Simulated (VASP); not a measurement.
A run of VASP 6.6.1 is set up as follows.

The input INCAR:

```
SYSTEM = ZnCu2
PREC = Accurate
ENCUT = 520
EDIFF = 1E-7
ISMEAR = 0
SIGMA = 0.1
LREAL = .FALSE.
LASPH = .TRUE.
NELM = 80
ALGO = Normal
ISIF = 2
LWAVE = .FALSE.
LCHARG = .FALSE.
GGA = PS
NBANDS = 24
```

Contents of KPOINTS:

```
regular mesh
0
G
  4 4 1
  0 0 0
```

Contents of POSCAR:

```
ZnCu2
1.0
    2.5375797794     -0.0115981594     -0.0350591418
   -1.2788341904      2.2156407759      0.0115947868
   -0.0853928702     -0.0166914713      6.3101088236
Zn Cu
1 2
Direct
   -0.0010596068      0.0026753492      0.0094304986
    0.3154329817      0.6279793371      0.6692065146
    0.6658850160      0.3488944076      0.3426438155
```

Potentials or basis: VASP PAW PBE potentials, release 64 (Zn, Cu).

Command:

```sh
$ cat potpaw_PBE.64/Zn/POTCAR potpaw_PBE.64/Cu/POTCAR > POTCAR
$ mpirun -np 1 vasp_std > vasp.out
```

**Question.** What does it give for the pressure?

**Answer.** 6.1 GPa.

**Question.** Estimate the band gap on the k mesh.

**Answer.** Zero (band 17 reaches 7.66 eV, above the bottom of band 18 at 4.54 eV).

**Question.** Predict the largest force.

**Answer.** 0.151 eV/Å.

Forces in eV/Å, atoms in the order of the input:
```
Zn  -0.012 -0.043 -0.144
Cu   0.025  0.086  0.062
Cu  -0.013 -0.043  0.082
```

Caveat: the k points lie up to 1.00 Å⁻¹ apart; the PAW data sets were made with another functional, which shifts forces and pressure a little.

Time and hardware: the PBEsol single point behind this (3 atoms in its input) took 9.9 s on one MPI rank of Intel Xeon Platinum 8559C (Emerald Rapids). The host was shared with other jobs.
